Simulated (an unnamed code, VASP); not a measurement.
One calculation of NaP3, two programs

```
Na P
1.0
     0.00000    0.00000    5.84938
     5.96120    0.00000    0.00000
    -2.98060    5.16255    0.00000
Na P
2 6
Direct
  0.50000 0.66667 0.33333
  0.50000 0.33333 0.66667
  0.09659 0.65800 0.65800
  0.09659 0.34200 0.00000
  0.09659 0.00000 0.34200
  0.90341 0.00000 0.65800
  0.90341 0.65800 0.00000
  0.90341 0.34200 0.34200
```

Alike in both runs: task single point; functional PBE; k mesh 4 × 6 × 6; occupations gaussian, width 0.2 eV; no spin polarisation.

```csv
,VASP,unnamed code
version,VASP 6.6.1,unnamed code
potentials or method,"VASP PAW PBE potentials, release 64 (Na_pv, P)","scalar-relativistic, plane waves, PAW"
plane-wave cutoff (eV),520,420
valence electrons in the cell,44,48
```

```csv
,VASP,unnamed code,unnamed code less VASP
gap on the k mesh at the Fermi level (eV),none,none,-
pressure (GPa),-0.2,0.0,+0.17
rms of the force components (eV/Å),0.024,0.006,-0.0187
```

Atom by atom the forces differ by 0.020 eV/Å (rms over components). A gap of «none» marks a metal or a gap that the smearing closes. VASP's potentials hold 44 valence electrons a cell and the unnamed code's 48, so a difference there can come from the potentials and not from the codes.

Run times:

|  | VASP | unnamed code |
| --- | --- | --- |
| wall time | not given | 6.6 s |
| run on | 1 core | 1 thread |
| processor | virtual AMD Turin | Arm Neoverse V2 |
| launch command | `mpirun -np 1 vasp_std > vasp.out` | `dft run input.yaml --threads 1 --pin off --max-ram 2560MiB --backend cpu --events-out ev --progress --plain --runs-dir out` |

Each time is that of a single run on a host shared with other jobs, which can slow it. A run may also have computed things that aren't shown. The unnamed code was a development build.
